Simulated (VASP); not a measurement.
**InSe: single point with PBEsol**

InSe:

```xyz
4
Lattice="2.0520 1.1847 8.6593 -2.0520 1.1847 8.6593 0.0000 -2.3694 8.6593" Properties=species:S:1:pos:R:3 pbc="T T T"
In    0.0000    0.0000    0.0000
In    0.0000    0.0000    2.8939
Se    0.0000    0.0000   16.0154
Se    0.0000    0.0000   21.5123
```

```yaml
Program: VASP 6.6.1
Task: single point
Functional: PBEsol
Potentials_or_basis: VASP PAW PBE potentials, release 64 (In_d, Se)
Cutoff: 520 eV
k_mesh: 6 × 6 × 6
Occupations: gaussian, width 0.01 eV
Spin: no spin polarisation
Dipole_correction: no
Further_INCAR_settings: ALGO = Normal; EDIFF = 1e-07; NBANDS = 27
```

The pressure is -3.1 GPa and the largest force is 0.439 eV/Å. The band gap on the k mesh is 0.16 eV.

Forces on the atoms (eV/Å):
```
In   0.000  0.000  0.004
In   0.000  0.000 -0.022
Se   0.000  0.000  0.439
Se   0.000  0.000 -0.420
```

Stress tensor (GPa, compression positive):
```
-2.85  0.00  0.00
 0.00 -2.85  0.00
 0.00  0.00 -3.46
```

Levels at points of the mesh, in eV from the valence-band top:
```csv
k point,band 15,band 16,band 17,band 18,band 19,band 20,band 21,band 22,band 23,band 24
"(0.00, 0.00, 0.00)",-1.38,-1.21,-1.21,-1.13,-1.13,1.44,1.85,4.26,4.26,4.98
"(0.50, 0.00, 0.00)",-3.18,-2.19,-2.14,-2.05,-1.53,1.17,1.76,3.54,3.85,4.61
"(0.50, 0.50, 0.00)",-2.97,-2.42,-2.28,-1.89,-1.37,1.03,1.88,3.23,3.55,4.28
"(0.50, 0.50, 0.50)",-1.27,-1.27,-1.06,-1.06,0.00,0.16,1.96,4.19,4.19,5.42
```

It took 11 min on 1 thread of Intel(R) Xeon(R) Platinum 8259CL CPU @ 2.50GHz (Skylake/Cascade Lake), with other jobs on the host, peak memory 0.68 GiB.

Caveat: the cell stands under tension; the PAW data sets were made with another functional, which shifts forces and pressure a little; spin-orbit coupling is left out, which moves the levels of the heavy elements. A k mesh can miss the band edges.
